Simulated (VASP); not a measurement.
Write the native input for VASP 6.6.1 that does the following.

```
Task                   : single point
Functional             : BLYP
Dispersion             : D3(BJ)
Potentials or basis    : VASP PAW PBE potentials, release 64 (Ag, B)
Cutoff                 : 520 eV
k mesh                 : 10 × 10 × 8
Occupations            : gaussian, width 0.05 eV
Spin                   : no spin polarisation
Dipole correction      : no
Further INCAR settings : ALGO = Normal; EDIFF = 1e-07; NBANDS = 16
```

The structure of AgB2 lies in POSCAR:

```
AgB2
1.0
    3.0000250358      0.0000000000      0.0000000000
   -1.5000125179      2.5980978930      0.0000000000
    0.0000000000      0.0000000000      4.2065711644
Ag B
1 2
Direct
    0.0000000000      0.0000000000      0.0000000000
    0.3333333333      0.6666666667      0.5000000000
    0.6666666667      0.3333333333      0.5000000000
```

These files were run (other wordings do the same):

INCAR

```
SYSTEM = AgB2
PREC = Accurate
ENCUT = 520
EDIFF = 1E-7
ISMEAR = 0
SIGMA = 0.05
LREAL = .FALSE.
LASPH = .TRUE.
NELM = 60
ALGO = Normal
ISIF = 2
LWAVE = .FALSE.
LCHARG = .TRUE.
GGA = B5
ALDAX = 1.0
AGGAX = 1.0
AGGAC = 1.0
ALDAC = 0.0
IVDW = 12
VDW_S6 = 1.0
VDW_S8 = 2.6996
VDW_A1 = 0.4298
VDW_A2 = 4.2359
LELF = .TRUE.
LVHAR = .TRUE.
NBANDS = 16
```

KPOINTS

```
Automatic mesh
0
G
  10 10 8
  0 0 0
```

Potentials or basis: VASP PAW PBE potentials, release 64 (Ag, B).

The run is started by

```console
$ cat potpaw_PBE.64/Ag/POTCAR potpaw_PBE.64/B/POTCAR > POTCAR
$ mpirun -np 1 vasp_std > vasp.out
```

Results of the run:

| Item | Value |
| --- | --- |
| Pressure | -4.9 GPa |
| Band gap on the k mesh | zero (an odd number of electrons rules out a gap without spin polarisation) |
| Dispersion energy per atom | -0.695 eV |

Caveat: the cell stands under tension; the PAW data sets were made with another functional, which shifts forces and pressure a little; an odd number of electrons without spin polarisation forces a metal; a magnetic or distorted state may lie lower.

Wall time 32 s on 1 thread of Intel Xeon 8481C, on a shared host, peak memory 0.19 GiB.
